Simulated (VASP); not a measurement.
A run of VASP 6.6.1 is set up as follows.

INCAR

```
SYSTEM = PIr
PREC = Accurate
ENCUT = 500
EDIFF = 1E-6
ISMEAR = 0
SIGMA = 0.1
LREAL = .False.
LASPH = .True.
NELM = 120
ALGO = Normal
ISIF = 2
LWAVE = .False.
LCHARG = .False.
GGA = PE
NBANDS = 14
GGA_COMPAT = .False.
```

The input KPOINTS:

```
regular mesh
0
Gamma
  6 6 4
  0 0 0
```

Contents of POSCAR:

```
PIr
1.0
    2.7089057559     -0.0000000024      0.0000000000
   -1.3544528759      2.3459812023      0.0000000000
    0.0000000000      0.0000000000      4.7003856105
P Ir
1 1
Direct
    0.0000000000      0.0000000000      0.5000000000
    0.0000000000      0.0000000000      0.0000000000
```

Potentials or basis: VASP PAW PBE potentials, release 64 (P, Ir).

The run is started by

```console
$ cat potpaw_PBE.64/P/POTCAR potpaw_PBE.64/Ir/POTCAR > POTCAR
$ mpirun -np 1 vasp_std > vasp.out
```

Task: Estimate the pressure.

Result: 0.3 GPa.

Task: What does it give for the band gap on the k mesh?

Result: Zero (bands 7 and 8 overlap by 3.22 eV).

Stress tensor (GPa, compression positive):
```
0.09 0.00 0.00
0.00 0.09 0.00
0.00 0.00 0.75
```

Caveat: the k points lie up to 0.45 Å⁻¹ apart, too coarse for converged energies and pressures of a metal; spin-orbit coupling is left out, which moves the levels of the heavy elements.

Time and hardware: the PBE single point behind this (2 atoms in its input) needed 8.5 s (wall time) on one MPI rank of Intel Xeon 8481C. The host was shared, so the time is rough.
